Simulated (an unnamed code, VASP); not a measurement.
## RbCl in VASP and in the unnamed code

The input INCAR:

```
PREC = Accurate
ENCUT = 500
EDIFF = 1E-6
ISMEAR = 0
SIGMA = 0.05
LREAL = F
LASPH = T
NELM = 120
ALGO = Normal
ISIF = 2
LWAVE = F
LCHARG = F
GGA = PS
NBANDS = 15
GGA_COMPAT = F
```

KPOINTS

```
Automatic mesh
0
Gamma
  10 10 10
```

POSCAR

```
RbCl
1.0
    0.0000000000      3.2848781803      3.2848781803
    3.2848781803      0.0000000000      3.2848781803
    3.2848781803      3.2848781803      0.0000000000
Rb Cl
1 1
Direct
    0.5000000000      0.5000000000      0.5000000000
    0.0000000000      0.0000000000      0.0000000000
```

Input for the unnamed code:

```yaml
crystal:
  lattice:
    - [0.0, 3.2848781803, 3.2848781803]
    - [3.2848781803, 0.0, 3.2848781803]
    - [3.2848781803, 3.2848781803, 0.0]
  atoms:
    - { symbol: Rb, position: [0.5, 0.5, 0.5] }
    - { symbol: Cl, position: [0.0, 0.0, 0.0] }
basis:
  ecutwfc: 420
  ecutrho_ratio: 4
kpoints:
  mp_grid: { grid: [10, 10, 10] }
hamiltonian:
  xc: pbesol
scf:
  occupations: { method: gaussian, width: 0.05 }
output:
  forces: true
  stress: true
  eigenvalues: true
```

Alike in both runs: task single point; functional PBEsol; k mesh 10 × 10 × 10; occupations gaussian, width 0.05 eV; no spin polarisation.

|  | VASP | unnamed code |
| --- | --- | --- |
| version | VASP 6.6.1 | unnamed code |
| potentials or method | VASP PAW PBE potentials, release 64 (Rb_sv, Cl) | scalar-relativistic, plane waves, PAW |
| plane-wave cutoff (eV) | 500 | 420 |
| valence electrons in the cell | 16 | 16 |

|  | VASP | unnamed code | unnamed code less VASP |
| --- | --- | --- | --- |
| gap on the k mesh at the Fermi level (eV) | 4.86 | 4.86 | +0.003 |
| least direct gap on the mesh (eV) | 4.86 | 4.86 | +0.003 |
| pressure (GPa) | -0.2 | -0.2 | -0.01 |

VASP's potentials were made for PBE, not for PBEsol.

How long it took:

|  | VASP | unnamed code |
| --- | --- | --- |
| wall time | not given | 1.1 s |
| run on | 1 core | 8 threads |
| processor | Intel Xeon 8259CL | Intel Xeon 6975P-C (Granite Rapids) |
| launch command | `mpirun -np 1 vasp_std > vasp.out` | `dft run input.yaml --threads 8 --pin off --max-ram 15360MiB --backend cpu --events-out ev --progress --plain --runs-dir out` |

Each time is that of a single run on a shared host, so it is rough. A run may also have computed things that aren't shown. The unnamed code was a development build. These times show the scale of the cost.
